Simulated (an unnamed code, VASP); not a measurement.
## Two plane-wave programs on Ag

POSCAR

```
Ag
1.0
    2.9401015088      0.0000000000      0.0000000000
   -1.4700507544      2.5462025963      0.0000000000
    0.0000000000      0.0000000000      4.7629644442
Ag
2
Direct
    0.1933333333      0.5966666667      0.1450000000
    0.8066666667      0.4033333333      0.8550000000
```

The input INCAR.step1:

```
ALGO = Normal
EDIFF = 1E-5
ENCUT = 510
GGA = PE
GGA_COMPAT = False
ISMEAR = -1
LASPH = True
LCHARG = False
LREAL = False
LWAVE = True
NBANDS = 26
NELM = 120
PREC = Accurate
SIGMA = 0.05
```

Contents of INCAR.step2:

```
ALGO = Normal
EDIFF = 1E-8
ENCUT = 510
GGA_COMPAT = False
ISIF = 2
ISMEAR = -1
ISTART = 1
LASPH = True
LCHARG = False
LEFG = True
LMIXTAU = True
LREAL = False
LWAVE = False
METAGGA = R2SCAN
NBANDS = 26
NELM = 120
PREC = Accurate
SIGMA = 0.05
```

KPOINTS

```
k-points
0
Gamma
  12 12 6
```

Input for the unnamed code:

```yaml
crystal:
  lattice:
    - [2.9401015088, 0.0, 0.0]
    - [-1.4700507544, 2.5462025963, 0.0]
    - [0.0, 0.0, 4.7629644442]
  atoms:
    - { symbol: Ag, position: [0.1933333333, 0.5966666667, 0.145] }
    - { symbol: Ag, position: [0.8066666667, 0.4033333333, 0.855] }
kpoints:
  mp_grid: { grid: [12, 12, 6] }
scf:
  occupations: { method: fermi_dirac, width: 0.05 }
hamiltonian:
  xc: r2scan
  pseudopotentials: { kind: paw }
output:
  forces: true
  stress: true
  eigenvalues: true
  efg: { contact_densities: true }
  populations: true
  write_density: true
  write_potential: true
  elf: true
  volumetric_format: npy
```

Change from the starting cell: shortest bond scaled by 0.58, PAW files.

Alike in both runs: task electric field gradients; functional r2SCAN; k mesh 12 × 12 × 6; occupations fermi-dirac, width 0.05 eV; no spin polarisation.

|  | VASP | unnamed code |
| --- | --- | --- |
| version | VASP 6.6.1 | unnamed code |
| potentials or method | VASP PAW PBE potentials, release 64 (Ag_sv_GW) | PAW with the unnamed code's default frozen-core files, scalar-relativistic |
| plane-wave cutoff (eV) | 510 | 500 |
| valence electrons in the cell | 38 | 38 |

```tsv
	VASP	unnamed code	unnamed code less VASP
rms of the force components (eV/Å)	33.853	33.130	-0.7228
size of Vzz on the site where it differs most (V/Å²)	112.8	90.7	-22.14
```

VASP's potentials were made for PBE, not for r2SCAN. Atom by atom the forces differ by 0.723 eV/Å (rms over components). The functional is the same, so the differences come from potentials, cutoffs and numerics.

Noted on VASP's run: the cell as given lies far from equilibrium.

How long it took:

|  | unnamed code | VASP |
| --- | --- | --- |
| wall time | 17 s | not given |
| run on | 1 thread | 1 core |
| processor | Intel Xeon Platinum 8488C (Sapphire Rapids) | AMD EPYC 9R45 (Zen 5) |
| launch command | `dft run input.yaml --threads 1 --pin off --max-ram 2048MiB --backend cpu --events-out ev --progress --plain --runs-dir out` | `mpirun -np 1 vasp_std > vasp.out` |

Each run was timed once on a shared host, so it is rough. A run may also have computed things that aren't shown. The unnamed code was a development build.
